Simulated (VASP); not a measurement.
# SnO (P4/nmm) in VASP: further runs, part 2 of 2

VASP 6.6.1.

### 3 Single point, PBEsol+D3(BJ)

INCAR reads:

```
SYSTEM = SnO
PREC = Accurate ; ENCUT = 520
EDIFF = 1E-7 ; ISMEAR = 0
SIGMA = 0.15 ; LREAL = .FALSE.
LASPH = .TRUE. ; NELM = 100
ALGO = Normal ; ISIF = 2
LWAVE = .FALSE. ; LCHARG = .TRUE.
GGA = PS ; IVDW = 12
LELF = .TRUE. ; LVHAR = .TRUE.
NBANDS = 28
```

KPOINTS reads:

```
regular mesh
0
G
  14 14 12
  0 0 0
```

POSCAR reads:

```
SnO
1.0
    3.7406666942      0.0000000000      0.0000000000
    0.0000000000      3.7406666942      0.0000000000
    0.0000000000      0.0000000000      4.9958856759
Sn O
2 2
Direct
    0.0000000000      0.5000000000      0.2385000000
    0.5000000000      0.0000000000      0.7615000000
    0.0000000000      0.0000000000      0.0000000000
    0.5000000000      0.5000000000      0.0000000000
```

Potentials or basis: VASP PAW PBE potentials, release 64 (Sn_d, O).

Started as:

```bash
$ cat potpaw_PBE.64/Sn_d/POTCAR potpaw_PBE.64/O/POTCAR > POTCAR
$ mpirun -np 1 vasp_std > vasp.out
```

Run time: 10 min. Hardware: 1 thread of Intel Xeon 8259CL, shared host; peak memory 0.48 GiB.

The run converged. Its results:

- Free energy: -25.0432 eV
- Pressure: -1.2 GPa
- Largest force: 0.111 eV/Å
- Band gap on the k mesh: zero (bands 20 and 21 overlap by 0.19 eV)
- Dispersion energy per atom: -0.216 eV

Forces in eV/Å, atoms in the order of the input:
```
Sn   0.000  0.000 -0.111
Sn   0.000  0.000  0.111
O    0.000  0.000  0.000
O    0.000  0.000  0.000
```

Stress tensor (GPa, compression positive):
```
 0.25  0.00  0.00
 0.00  0.25  0.00
 0.00  0.00 -4.00
```

Levels at points of the mesh, in eV from the Fermi level:
| k point | band 16 | band 17 | band 18 | band 19 | band 20 | band 21 | band 22 | band 23 | band 24 | band 25 |
| --- | --- | --- | --- | --- | --- | --- | --- | --- | --- | --- |
| (0.00, 0.00, 0.00) | -6.45 | -3.70 | -3.18 | -3.18 | 0.01 | 2.05 | 3.97 | 4.60 | 4.60 | 5.36 |
| (0.50, 0.00, 0.00) | -5.33 | -4.96 | -4.96 | -3.02 | -3.02 | 2.83 | 2.83 | 5.86 | 5.86 | 5.92 |
| (0.50, 0.50, 0.00) | -5.49 | -2.52 | -2.52 | -2.15 | -2.15 | -0.19 | -0.19 | 3.99 | 3.99 | 6.68 |
| (0.00, 0.00, 0.50) | -3.75 | -3.44 | -3.20 | -3.20 | -2.71 | 1.79 | 2.88 | 2.88 | 3.82 | 7.36 |
| (0.50, 0.00, 0.50) | -5.68 | -4.93 | -4.93 | -2.03 | -2.03 | 2.19 | 2.19 | 5.42 | 5.42 | 6.55 |
| (0.50, 0.50, 0.50) | -5.90 | -2.84 | -2.84 | -2.52 | -2.52 | 2.02 | 2.02 | 3.57 | 3.57 | 5.49 |

Caveat: semilocal functionals underestimate gaps, and a narrow one can read as zero; the PAW data sets were made with another functional, which shifts forces and pressure a little; spin-orbit coupling is left out, which moves the levels of the heavy elements.

### 4 Single point, PBEsol+D3(BJ)

INCAR reads:

```
ALGO = Normal ; EDIFF = 1E-6
ENCUT = 520 ; GGA = PS
ISIF = 2 ; ISMEAR = 0
IVDW = 12 ; LASPH = T
LCHARG = F ; LREAL = F
LWAVE = F ; NBANDS = 28
NELM = 60 ; PREC = Accurate
SIGMA = 0.15
```

KPOINTS reads:

```
k-points
0
Gamma
  14 14 12
```

POSCAR reads:

```
SnO
1.0
    4.0136466639      0.0000000000      0.0000000000
    0.0000000000      4.0136466639      0.0000000000
    0.0000000000      0.0000000000      4.3394255593
Sn O
2 2
Direct
    0.0000000000      0.5000000000      0.2385000000
    0.5000000000      0.0000000000      0.7615000000
    0.0000000000      0.0000000000      0.0000000000
    0.5000000000      0.5000000000      0.0000000000
```

Potentials or basis: VASP PAW PBE potentials, release 64 (Sn_d, O).

Started as:

```bash
$ cat potpaw_PBE.64/Sn_d/POTCAR potpaw_PBE.64/O/POTCAR > POTCAR
$ mpirun -np 1 vasp_std > vasp.out
```

OUTCAR:

```text
EDIFF = 1E-6
   ENCUT = 520
   GGA = PS
   ISIF = 2
   ISMEAR = 0
   IVDW = 12
   LASPH = T
   LREAL = F
   NELM = 60
   PREC = Accurate
 IVDW          = 12

 ion  position               nearest neighbor table
   1  0.000  0.500  0.239-   3 2.26   4 2.26   3 2.26   4 2.26   2 3.51   2 3.51   2 3.51   2 3.51
                             2 3.63   2 3.63   2 3.63   2 3.63
   2  0.500  0.000  0.761-   3 2.26   4 2.26   4 2.26   3 2.26   1 3.51   1 3.51   1 3.51   1 3.51
[... 950 lines left out ...]
 Edisp (eV)   -0.86260

 E8    (eV) :    -0.5702

  FORCE on cell =-STRESS in cart. coord.  units (eV):
  Direction    XX          YY          ZZ          XY          YZ          ZX
  --------------------------------------------------------------------------------------
  -------------------------------------------------------------------------------------
  Total      -3.27479    -3.27479     0.56717     0.00000     0.00000     0.00000
  in kB     -75.05571   -75.05571    12.99918     0.00000     0.00000     0.00000
  external pressure =      -45.70 kB  Pullay stress =        0.00 kB

 VOLUME and BASIS-vectors are now :
 -----------------------------------------------------------------------------
  energy-cutoff  :      520.00
  volume of cell :       69.91
      direct lattice vectors                 reciprocal lattice vectors
     4.013646664  0.000000000  0.000000000     0.249149983  0.000000000  0.000000000
     0.000000000  4.013646664  0.000000000     0.000000000  0.249149983  0.000000000
     0.000000000  0.000000000  4.339425559     0.000000000  0.000000000  0.230445248

 POSITION                                       TOTAL-FORCE (eV/Angst)
 -----------------------------------------------------------------------------------
      0.00000      2.00682      1.03495        -0.000000     -0.000000      0.484515
      2.00682      0.00000      3.30447         0.000000     -0.000000     -0.484515
      0.00000      0.00000      0.00000         0.000000      0.000000      0.000000
      2.00682      2.00682      0.00000         0.000000     -0.000000      0.000000
 -----------------------------------------------------------------------------------
    total drift:                                0.000000      0.000000     -0.000000

  FREE ENERGIE OF THE ION-ELECTRON SYSTEM (eV)
  ---------------------------------------------------
  free  energy   TOTEN  =       -24.8535284182 eV

  energy  without entropy=      -24.8535238394  energy(sigma->0) =      -24.85352613
```

OSZICAR:

```text
N       E                     dE             d eps       ncg     rms          rms(c)
DAV:   1     0.412182887829E+03    0.41218E+03   -0.19898E+04 14588   0.218E+03
DAV:   2     0.350712878596E+02   -0.37711E+03   -0.36250E+03 14584   0.539E+02
DAV:   3    -0.243060622504E+02   -0.59377E+02   -0.58212E+02 16208   0.179E+02
DAV:   4    -0.271377192881E+02   -0.28317E+01   -0.28175E+01 16516   0.414E+01
DAV:   5    -0.272041075482E+02   -0.66388E-01   -0.66378E-01 15492   0.689E+00    0.107E+01
DAV:   6    -0.241131627999E+02    0.30909E+01   -0.14956E+01 22792   0.436E+01    0.503E+00
DAV:   7    -0.240290536010E+02    0.84109E-01   -0.19166E+00 16100   0.820E+00    0.240E+00
DAV:   8    -0.240019762989E+02    0.27077E-01   -0.32971E-01 16232   0.359E+00    0.767E-01
DAV:   9    -0.239903051925E+02    0.11671E-01   -0.50305E-02 23448   0.217E+00    0.245E-01
DAV:  10    -0.239913086027E+02   -0.10034E-02   -0.75680E-03 20940   0.832E-01    0.141E-01
DAV:  11    -0.239909217861E+02    0.38682E-03   -0.21544E-03 21888   0.422E-01    0.275E-02
DAV:  12    -0.239909347422E+02   -0.12956E-04   -0.23253E-04 15076   0.992E-02    0.248E-02
DAV:  13    -0.239909328740E+02    0.18681E-05   -0.28202E-05 17760   0.357E-02    0.398E-03
DAV:  14    -0.239909329632E+02   -0.89201E-07   -0.10957E-06  8896   0.901E-03
   1 F= -.24853528E+02 E0= -.24853526E+02  d E =-.457879E-05
```

Wall time 9.9 min (1 thread of Intel Xeon 8259CL, shared host); peak memory 0.49 GiB.

Results:

* Free energy: -24.8535 eV
* Pressure: -4.6 GPa
* Largest force: 0.485 eV/Å
* Band gap on the k mesh: 0.66 eV (least direct gap 1.51 eV)
* Dispersion energy per atom: -0.216 eV

Forces on the atoms (eV/Å):
```
Sn   0.000  0.000  0.485
Sn   0.000  0.000 -0.485
O    0.000  0.000  0.000
O    0.000  0.000  0.000
```

Caveat: the stress differs along the axes, from -8 to 1 GPa; semilocal functionals underestimate gaps, and a narrow one can read as zero; the PAW data sets were made with another functional, which shifts forces and pressure a little; spin-orbit coupling is left out, which moves the levels of the heavy elements. A k mesh can miss the band edges.

### 5 The runs side by side

```tsv
cell	gap on the mesh (eV)	pressure (GPa)	largest force (eV/Å)
a = 3.854, b = 3.854, c = 4.706 Å, 4 atoms	0.19	-2.5	0.31
a = 3.741, b = 3.741, c = 4.996 Å, 4 atoms	none	-1.2	0.11
a = 4.014, b = 4.014, c = 4.339 Å, 4 atoms	0.66	-4.6	0.48
```

Alike in all rows: task single point; level PBEsol+D3(BJ); potentials or basis VASP PAW PBE potentials, release 64 (Sn_d, O); no spin polarisation; k mesh 14 × 14 × 12; cutoff (eV) 520; smearing gaussian 0.15 eV.

Caveats: semilocal functionals underestimate gaps, and a narrow one can read as zero; the PAW data sets were made with another functional, which shifts forces and pressure a little; spin-orbit coupling is left out, which moves the levels of the heavy elements; the stress differs along the axes, from -8 to 1 GPa (at least some runs).

Absolute energies hang on the potentials; compare differences alone.
